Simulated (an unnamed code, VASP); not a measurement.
**TiO2: VASP beside the unnamed code**

POSCAR

```
TiO2
1.0
    3.3671171168      0.0000000000      0.0000000000
    0.0000000000      3.3671171168      0.0000000000
    0.0000000000      0.0000000000      5.2053215563
Ti O
2 4
Direct
    0.5000000000      0.5000000000      0.5000000000
    0.0000000000      0.0000000000      0.0000000000
    0.0000000000      0.5000000000      0.6626495867
    0.5000000000      0.0000000000      0.8373504133
    0.5000000000      0.0000000000      0.3373504133
    0.0000000000      0.5000000000      0.1626495867
```

The input INCAR.step1:

```
ALGO = Normal
EDIFF = 1E-4
ENCUT = 520
GGA = PE
ISMEAR = 0
LASPH = True
LCHARG = False
LREAL = False
LWAVE = True
NBANDS = 33
NELM = 60
PREC = Accurate
SIGMA = 0.02
```

File INCAR.step2:

```
ALGO = Normal
EDIFF = 1E-7
ENCUT = 520
ISIF = 2
ISMEAR = 0
ISTART = 1
LASPH = True
LCHARG = True
LELF = True
LMIXTAU = True
LREAL = False
LVHAR = True
LWAVE = False
METAGGA = R2SCAN
NBANDS = 33
NELM = 60
PREC = Accurate
SIGMA = 0.02
```

KPOINTS

```
k-points
0
Gamma
  8 8 6
```

Input for the unnamed code:

```yaml
crystal:
  lattice:
    - [3.3671171168, 0.0, 0.0]
    - [0.0, 3.3671171168, 0.0]
    - [0.0, 0.0, 5.2053215563]
  atoms:
    - { symbol: Ti, position: [0.5, 0.5, 0.5] }
    - { symbol: Ti, position: [0.0, 0.0, 0.0] }
    - { symbol: O, position: [0.0, 0.5, 0.6626495867] }
    - { symbol: O, position: [0.5, 0.0, 0.8373504133] }
    - { symbol: O, position: [0.5, 0.0, 0.3373504133] }
    - { symbol: O, position: [0.0, 0.5, 0.1626495867] }
basis:
  ecutwfc: 500
kpoints:
  mp_grid: { grid: [8, 8, 6] }
  band_path: { path: [VBM, CBM], npoints: 2 }
hamiltonian:
  xc: r2scan
scf:
  occupations: { method: gaussian, width: 0.02 }
output:
  forces: true
  stress: true
  eigenvalues: true
checkpoint:
  read: start.run
  write: ck
  compress: false
  write_wavefunctions: false
  write_every: 100000
```

Alike in both runs: task single point; functional r2SCAN; k mesh 8 × 8 × 6; occupations gaussian, width 0.02 eV; no spin polarisation.

|  | VASP | unnamed code |
| --- | --- | --- |
| version | VASP 6.6.1 | unnamed code |
| potentials or method | VASP PAW PBE potentials, release 64 (Ti_sv, O) | scalar-relativistic, plane waves, PAW |
| plane-wave cutoff (eV) | 520 | 500 |
| valence electrons in the cell | 48 | 48 |

|  | VASP | unnamed code | unnamed code less VASP |
| --- | --- | --- | --- |
| gap on the k mesh at the Fermi level (eV) | 2.95 | 2.94 | -0.016 |
| least direct gap on the mesh (eV) | 2.98 | 2.97 | -0.016 |
| pressure (GPa) | 1.5 | 0.0 | -1.51 |
| traceless stress, the component that is largest in VASP (GPa) | -0.76 | 0.00 | +0.759 |
| rms of the force components (eV/Å) | 0.046 | 0.000 | -0.0459 |

VASP's potentials were made for PBE, not for r2SCAN. Atom by atom the forces differ by 0.046 eV/Å (rms over components).

How long it took:

- unnamed code: 12 s of wall time on 1 thread of an Intel Xeon 6975P-C (Granite Rapids), started by `dft run input.yaml --threads 1 --pin off --max-ram 2560MiB --backend cpu --events-out ev --progress --plain --runs-dir out`.

Each time is that of a single run on a host shared with other jobs, which can slow it. A run may also have computed things that aren't shown. The unnamed code was a development build.
